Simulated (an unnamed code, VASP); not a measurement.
# One calculation of BaTe, two programs

```
Ba Te
1.0
     0.00000    3.41000    3.41000
     3.41000    0.00000    3.41000
     3.41000    3.41000    0.00000
Ba Te
1 1
Direct
  0.00000 0.00000 0.00000
  0.50000 0.50000 0.50000
```

Alike in both runs: task electric field gradients; functional PBE; k mesh 3 × 3 × 3; occupations fermi-dirac, width 0.05 eV; no spin polarisation.

```csv
,VASP,unnamed code
version,VASP 6.6.1,unnamed code
potentials or method,"VASP PAW PBE potentials, release 64 (Ba_sv, Te)","PAW with the unnamed code's default frozen-core files, scalar-relativistic"
plane-wave cutoff (eV),520,420
valence electrons in the cell,16,26
```

|  | VASP | unnamed code | unnamed code less VASP |
| --- | --- | --- | --- |
| pressure (GPa) | 4.6 | 4.1 | -0.50 |

VASP's potentials hold 16 valence electrons a cell and the unnamed code's 26, so a difference there can come from the potentials and not from the codes.

The k mesh is coarse, so the values compare programs but aren't converged. Neither program's run includes spin-orbit coupling.
